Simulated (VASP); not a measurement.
Runs of VASP 6.6.1 on SiGe. Symmetry: Pmma, No. 51, orthorhombic system. Conventional cell: a = 3.925 Å, b = 3.931 Å, c = 5.537 Å, α = 90.00°, β = 90.00°, γ = 90.00°. Within 3.1 Å of Si (site symmetry mm2) lie 2 Si at 2.37 Å and 2 Ge at 2.40 Å. Ge (site symmetry mm2) has 2 Si at 2.40 Å and 2 Ge at 2.44 Å within 3.2 Å. 

```tsv
level	k mesh	cutoff (eV)	gap on the mesh (eV)	pressure (GPa)	largest force (eV/Å)
r2SCAN	4 × 4 × 2	550	(b)	0.1	0.04
PBE	2 × 2 × 2	500	0.37	4.3	0.27
PBE	4 × 4 × 4	500	0.37	2.2	0.09
PBEsol	4 × 4 × 2	500	(a)	-0.2	0.05
```

Alike in all rows: task single point; potentials or basis VASP PAW PBE potentials, release 64 (Si, Ge_d); no spin polarisation; cell as given; smearing gaussian 0.01 eV.

Task: Estimate the missing entries.

Result: (a) 0.29; (b) 0.61.

Caveats: some runs use coarse meshes; semilocal functionals underestimate gaps, and a narrow one can read as zero; the PAW data sets were made with another functional, which shifts forces and pressure a little (at least some runs).

A k mesh can miss the band edges, and the runs leave out spin-orbit coupling on Ge.

Wall times with 4 atoms in the input: PBE single point (2 runs), 16 to 47 s each; PBEsol single point, 32 s; r2SCAN single point, 3.7 min. They ran on one MPI rank of AMD EPYC (Zen 3) or Intel Xeon 8481C. The times give a sense of scale, and aren't a controlled comparison. The hosts were shared with other jobs, which can slow a run.
